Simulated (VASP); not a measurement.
Runs of VASP 6.6.1 on SnSe2. It takes space group P-3m1 (No. 164, trigonal). The conventional cell has a = 3.825 Å, b = 3.825 Å, c = 6.227 Å, α = 90.00°, β = 90.00°, γ = 120.00°. Within 3.6 Å of Sn (site symmetry -3m) lie 6 Se at 2.71 Å. Se (site symmetry 3m) has 3 Sn at 2.71 Å within 3.6 Å. 

```tsv
level	k mesh	smearing	gap on the mesh (eV)	pressure (GPa)	largest force (eV/Å)
PBE+D3(BJ)	6 × 6 × 4	gaussian 0.01 eV	0.79	0.8	0.27
PBEsol	6 × 6 × 4	gaussian 0.01 eV	0.72	(a)	0.09
PBE	6 × 6 × 4, shifted	gaussian 0.01 eV	0.75	3.0	0.27
PBE	6 × 6 × 4	fermi-dirac 0.2 eV	0.79	(b)	0.31
PBE	6 × 6 × 4	methfessel-paxton 0.001 eV	0.79	3.0	0.26
PBE	6 × 6 × 4	gaussian 0.01 eV	0.79	3.0	0.26
```

Alike in all rows: task single point; potentials or basis VASP PAW PBE potentials, release 64 (Sn_d, Se); no spin polarisation; cell as given; cutoff (eV) 500.

Q: Estimate the missing entries.

A: (a) 0.1; (b) 3.2.

Caveats: semilocal functionals underestimate gaps, and a narrow one can read as zero; spin-orbit coupling is left out, which moves the levels of the heavy elements; this functional lacks dispersion, which binds layers or chains, so the pressure and a relaxed spacing across them are unreliable (at least some runs); the cell stands under pressure (at least some runs); the PAW data sets were made with another functional, which shifts forces and pressure a little (at least some runs); a shifted mesh leaves out Γ, where band edges can lie (at least some runs).

A k mesh can miss the band edges, and the runs leave out spin-orbit coupling on Se, Sn.

Wall time of the runs with 3 atoms in the input: PBEsol single point, 28 s; PBE+D3(BJ) single point, 32 s; PBE single point (4 runs), 20 s to 3 min each. They ran on one MPI rank of Intel Xeon (Emerald Rapids) or Intel Xeon 8481C. Launch command: `mpirun -np 1 vasp_std > vasp.out`. The times give a sense of scale, and aren't a controlled comparison. The hosts were shared with other jobs.
